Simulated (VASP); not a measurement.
# SiO2 (Fmm2) in VASP: electric field gradients with PBE

Aim: the electric field gradients of SiO2 with PBE.

All numbers are computed with VASP 6.6.1; they aren't measurements. Logs are shortened: lines on timing, memory, paths and dates and some standing lists are left out, and cuts for length are marked.

### Step 1. The cell of the first run

It takes space group Fmm2 (No. 42, orthorhombic). Conventional cell: a = 9.247 Å, b = 19.188 Å, c = 14.961 Å, α = 90.00°, β = 90.00°, γ = 90.00°. Si (site symmetry 1) has 4 O at 1.60 to 1.62 Å within 2.1 Å. Within 2.1 Å of Si (site symmetry 1) lie 4 O at 1.60 to 1.61 Å. Si (site symmetry 1) has 4 O at 1.60 to 1.62 Å within 2.1 Å. O (site symmetry 2) has 2 Si at 1.62 Å within 2.2 Å. O (site symmetry 1) has 2 Si at 1.61 to 1.62 Å within 2.1 Å. Within 2.1 Å of O (site symmetry 1) lie 2 Si at 1.61 to 1.62 Å. Within 2.1 Å of O (site symmetry 1) lie 2 Si at 1.60 to 1.61 Å. O (site symmetry 2) has 2 Si at 1.61 Å within 2.1 Å.

### Step 2. Electric field gradients, PBE

File INCAR:

```
PREC     = Accurate       # precision mode
ENCUT    = 520            # plane-wave cutoff, eV
EDIFF    = 1E-8           # SCF threshold, eV
ISMEAR   = -1             # smearing method
SIGMA    = 0.02           # smearing width, eV
LREAL    = F              # projectors in reciprocal space
LASPH    = T              # aspherical terms in the spheres
NELM     = 120            # most SCF steps
ALGO     = Normal         # electronic algorithm
ISIF     = 2              # what is computed and relaxed
LWAVE    = F              # write WAVECAR
LCHARG   = F              # write CHGCAR
GGA      = PE             # functional
LEFG     = T            
NBANDS   = 120            # bands
GGA_COMPAT= F
```

File KPOINTS:

```
regular mesh
0
Gamma
  3 3 3
```

File POSCAR:

```
SiO2
1.0
    0.0000000000      9.5942170300      7.4806451900
    4.6235613300      0.0000000000      7.4806451900
    4.6235613300      9.5942170300      0.0000000000
Si O
12 24
Direct
    0.8698788400      0.8582720600      0.4875005200
    0.8582720600      0.8698788400      0.7843485800
    0.5124994800      0.2156514200      0.1301211600
    0.2156514200      0.5124994800      0.1417279400
    0.0103093900      0.3091544500      0.3513044800
    0.3091544500      0.0103093900      0.3292316800
    0.6486955200      0.6707683200      0.9896906100
    0.6707683200      0.6486955200      0.6908455500
    0.4138720700      0.5863624700      0.7502977400
    0.5863624700      0.4138720700      0.2494677200
    0.2497022600      0.7505322800      0.5861279300
    0.7505322800      0.2497022600      0.4136375300
    0.3962561200      0.3962561200      0.1037438800
    0.8962561200      0.8962561200      0.6037438800
    0.1404649200      0.3818806800      0.1854725700
    0.3818806800      0.1404649200      0.2921818300
    0.8145274300      0.7078181700      0.8595350800
    0.7078181700      0.8145274300      0.6181193200
    0.5041874200      0.6880661000      0.7273355100
    0.6880661000      0.5041874200      0.0804109700
    0.2726644900      0.9195890300      0.4958125800
    0.9195890300      0.2726644900      0.3119339000
    0.8094421300      0.0389789200      0.4208891100
    0.0389789200      0.8094421300      0.7306898400
    0.5791108900      0.2693101600      0.1905578700
    0.2693101600      0.5791108900      0.9610210800
    0.6246185400      0.6246185400      0.8753814600
    0.1246185400      0.1246185400      0.3753814600
    0.8535009600      0.4596241200      0.5403758800
    0.4596241200      0.8535009600      0.1464990400
    0.3063598100      0.7040539100      0.6936401900
    0.7040539100      0.3063598100      0.2959460900
    0.0599589000      0.6877702700      0.3122297300
    0.6877702700      0.0599589000      0.9400411000
    0.5730532400      0.3797725800      0.6202274200
    0.3797725800      0.5730532400      0.4269467600
```

Potentials or basis: VASP PAW PBE potentials, release 64 (Si, O).

Started as:

```console
$ cat potpaw_PBE.64/Si/POTCAR potpaw_PBE.64/O/POTCAR > POTCAR
$ mpirun -np 1 vasp_std > vasp.out
```

OUTCAR:

```text
PREC = Accurate
   ENCUT = 520
   EDIFF = 1E-8
   ISMEAR = -1
   LREAL = F
   LASPH = T
   NELM = 120
   ISIF = 2
   GGA = PE

 ion  position               nearest neighbor table
   1  0.870  0.858  0.488-  23 1.60  33 1.61  14 1.62  18 1.62   8 3.06   2 3.09  12 3.12
   2  0.858  0.870  0.784-  24 1.60  34 1.61  14 1.62  17 1.62   7 3.06   1 3.09  11 3.12
   3  0.512  0.216  0.130-  25 1.60  34 1.61  13 1.62  16 1.62   6 3.06   4 3.09  10 3.12
   4  0.216  0.512  0.142-  26 1.60  33 1.61  13 1.62  15 1.62   5 3.06   3 3.09   9 3.12
   5  0.010  0.309  0.351-  29 1.60  22 1.61  28 1.61  15 1.61   6 3.04  12 3.05   4 3.06   8 3.14
[... 33 lines left out ...]
  35  0.573  0.380  0.620-   9 1.62  12 1.62
  36  0.380  0.573  0.427-  10 1.62  11 1.62

  LATTYP: Found a face centered orthorhombic cell.
 ALAT       =     9.2471226600
 B/A-ratio  =     1.6179400804
 C/A-ratio  =     2.0750707832

  Lattice vectors:

 A1 = (  -0.0000000000,   9.5942170300,   7.4806451900)
 A2 = (  -4.6235613300,   9.5942170300,   0.0000000000)
 A3 = (  -4.6235613300,   0.0000000000,   7.4806451900)

Analysis of symmetry for initial positions (statically):
=====================================================================
 Subroutine PRICEL returns:
 Original cell was already a primitive cell.

 Routine SETGRP: Setting up the symmetry group for a
 face centered orthorhombic supercell.

 Subroutine GETGRP returns: Found  4 space group operations
 (whereof  4 operations were pure point group operations)
 out of a pool of  8 trial point group operations.

The static configuration has the point symmetry C_2v.

Analysis of symmetry for dynamics (positions and initial velocities):
=====================================================================
 Subroutine PRICEL returns:
 Original cell was already a primitive cell.

 Routine SETGRP: Setting up the symmetry group for a
 face centered orthorhombic supercell.

 Subroutine GETGRP returns: Found  4 space group operations
 (whereof  4 operations were pure point group operations)
 out of a pool of  8 trial point group operations.

The dynamic configuration has the point symmetry C_2v.

 Subroutine INISYM returns: Found  4 space group operations
 (whereof  4 operations are pure point group operations),
[... 1092 lines left out ...]

  FORCE on cell =-STRESS in cart. coord.  units (eV):
  Direction    XX          YY          ZZ          XY          YZ          ZX
  --------------------------------------------------------------------------------------
  -------------------------------------------------------------------------------------
  Total       14.5703356     14.9781792     15.1567447      0.0000000      0.0000000      0.0000000
  in kB       35.1742564     36.1588318     36.5899068      0.0000000      0.0000000      0.0000000
  external PRESSURE =      35.9743317 kB  Pullay stress =       0.0000000 kB

 VOLUME and BASIS-vectors are now :
 -----------------------------------------------------------------------------
  energy-cutoff  :      520.00
  volume of cell :      663.67
      direct lattice vectors                 reciprocal lattice vectors
     0.000000000  9.594217030  7.480645190    -0.108141747  0.052114727  0.066839155
     4.623561330  0.000000000  7.480645190     0.108141747 -0.052114727  0.066839155
     4.623561330  9.594217030  0.000000000     0.108141747  0.052114727 -0.066839155

 POSITION                                       TOTAL-FORCE (eV/Angst)
 -----------------------------------------------------------------------------------
      6.22226     13.02299     12.92768        -0.022707      0.024436     -0.038840
      7.64842     15.75966     12.92768         0.022707     -0.024436     -0.038840
      1.59870      6.16544      5.44704        -0.022707     -0.024436     -0.038840
      3.02486      3.42878      5.44704         0.022707      0.024436     -0.038840
      3.05367      3.46940      2.38980         0.012235     -0.004164      0.033918
      1.56989      6.12482      2.38980        -0.012235      0.004164      0.033918
[... 28 lines left out ...]
      4.62356     11.44859      7.12775        -0.000000      0.156739     -0.235586
      4.62356      7.73984      7.12775        -0.000000     -0.156739     -0.235586
 -----------------------------------------------------------------------------------
    total drift:                                0.000032      0.000053     -0.000075

  FREE ENERGIE OF THE ION-ELECTRON SYSTEM (eV)
  ---------------------------------------------------
  free  energy   TOTEN  =      -284.2608964058 eV

  energy  without entropy=     -284.2608964058  energy(sigma->0) =     -284.26089641

 Electric field gradients (V/A^2)
---------------------------------------------------------------------
 ion       V_xx      V_yy      V_zz      V_xy      V_xz      V_yz
---------------------------------------------------------------------
   1       0.472     0.351    -0.823    -1.490    -4.503     5.832
   2       0.471     0.352    -0.823    -1.491     4.503    -5.832
   3       0.471     0.352    -0.823     1.491    -4.503    -5.832
   4       0.471     0.352    -0.823     1.491     4.503     5.832
   5       5.071    -1.619    -3.452     6.023    -1.407    -5.776
   6       5.071    -1.619    -3.452     6.023     1.407     5.775
[... 28 lines left out ...]
  35      90.380   -46.424   -43.957     0.002    -0.000    -7.615
  36      90.384   -46.426   -43.958     0.001    -0.003     7.621
---------------------------------------------------------------------

 Electric field gradients after diagonalization (V/A^2)
 (convention: |V_zz| > |V_xx| > |V_yy|)
----------------------------------------------------------------------
 ion       V_xx      V_yy      V_zz     asymmetry (V_yy - V_xx)/ V_zz
----------------------------------------------------------------------
   1      -6.992    -1.015     8.007       0.747
   2      -6.992    -1.015     8.008       0.746
   3      -6.992    -1.015     8.007       0.746
   4      -6.992    -1.015     8.007       0.746
   5      -9.073    -0.941    10.014       0.812
   6      -9.073    -0.942    10.014       0.812
[... 28 lines left out ...]
  35     -52.904   -37.476    90.380       0.171
  36     -52.912   -37.472    90.384       0.171
----------------------------------------------------------------------

           NMR quadrupolar parameters

 Cq : quadrupolar parameter    Cq=e*Q*V_zz/h
 eta: asymmetry parameters     (V_yy - V_xx)/ V_zz
 Q  : nuclear electric quadrupole moment in mb (millibarn)
----------------------------------------------------------------------
 ion       Cq(MHz)       eta       Q (mb)
----------------------------------------------------------------------
   1       0.019       0.747       1.000
   2       0.019       0.746       1.000
   3       0.019       0.746       1.000
   4       0.019       0.746       1.000
   5       0.024       0.812       1.000
   6       0.024       0.812       1.000
[... 28 lines left out ...]
  35       0.219       0.171       1.000
  36       0.219       0.171       1.000
----------------------------------------------------------------------
```

Wall time 65 min (1 thread of Intel Xeon 8259CL, shared host); peak memory 1.2 GiB.

What came out:

```
Free energy                             : -284.2609 eV
Pressure                                : 3.6 GPa
Largest force                           : 0.376 eV/Å
Band gap on the k mesh                  : 5.69 eV (least direct gap 5.71 eV)
Largest electric field gradient by atom : Si +8.0, +10.0, +9.4 (each value once); O +90.4, +87.1, +87.3, +93.4, +85.8, +94.2, +97.8 (each value once) V/Å²
```

Forces in eV/Å, atoms in the order of the input:
```
Si  -0.023  0.024 -0.039
Si   0.023 -0.024 -0.039
Si  -0.023 -0.024 -0.039
Si   0.023  0.024 -0.039
Si   0.012 -0.004  0.034
Si  -0.012  0.004  0.034
Si   0.012  0.004  0.034
Si  -0.012 -0.004  0.034
Si  -0.051  0.023  0.004
Si   0.051 -0.023  0.004
Si  -0.051 -0.023  0.004
Si   0.051  0.023  0.004
O    0.000  0.000  0.294
O    0.000  0.000  0.294
O   -0.278 -0.246  0.003
O    0.278  0.246  0.003
O   -0.278  0.246  0.003
O    0.278 -0.246  0.003
O    0.276 -0.206  0.152
O   -0.276  0.206  0.152
O    0.276  0.206  0.152
O   -0.276 -0.206  0.152
O   -0.133 -0.201 -0.084
O    0.133  0.201 -0.084
O   -0.133  0.201 -0.084
O    0.133 -0.201 -0.084
O    0.000  0.000 -0.338
O    0.000  0.000 -0.338
O    0.000  0.200 -0.057
O    0.000 -0.200 -0.057
O    0.220  0.000  0.058
O   -0.220  0.000  0.058
O    0.000  0.069  0.138
O    0.000 -0.069  0.138
O    0.000  0.157 -0.236
O    0.000 -0.157 -0.236
```

Stress tensor (GPa, compression positive):
```
3.52 0.00 0.00
0.00 3.62 0.00
0.00 0.00 3.66
```

Electric field gradients, principal values (V/Å²):
```tsv
atom	least	middle	greatest (by size)
1 Si	-1.015	-6.992	8.007
2 Si	-1.015	-6.992	8.008
3 Si	-1.015	-6.992	8.007
4 Si	-1.015	-6.992	8.007
5 Si	-0.941	-9.073	10.014
6 Si	-0.942	-9.073	10.014
7 Si	-0.941	-9.072	10.014
8 Si	-0.942	-9.072	10.014
9 Si	-1.668	-7.728	9.395
10 Si	-1.668	-7.728	9.395
11 Si	-1.667	-7.728	9.395
12 Si	-1.668	-7.727	9.395
13 O	-38.890	-51.499	90.389
14 O	-38.890	-51.505	90.395
15 O	-35.831	-51.262	87.092
16 O	-35.831	-51.262	87.093
17 O	-35.833	-51.257	87.090
18 O	-35.832	-51.258	87.090
19 O	-34.298	-52.962	87.260
20 O	-34.294	-52.963	87.257
21 O	-34.289	-52.967	87.257
22 O	-34.293	-52.967	87.259
23 O	-41.523	-51.890	93.413
24 O	-41.525	-51.895	93.419
25 O	-41.531	-51.890	93.421
26 O	-41.523	-51.894	93.418
27 O	-31.730	-54.120	85.850
28 O	-31.730	-54.115	85.845
29 O	-40.982	-46.108	87.091
30 O	-40.984	-46.105	87.089
31 O	-44.196	-50.008	94.205
32 O	-44.190	-50.011	94.202
33 O	-47.573	-50.267	97.840
34 O	-47.579	-50.261	97.841
35 O	-37.476	-52.904	90.380
36 O	-37.472	-52.912	90.384
```

Caveat: the cell stands under pressure; without QUAD_EFG the Cq values of the log hold for a quadrupole moment of 1 mb, not for the nuclei.
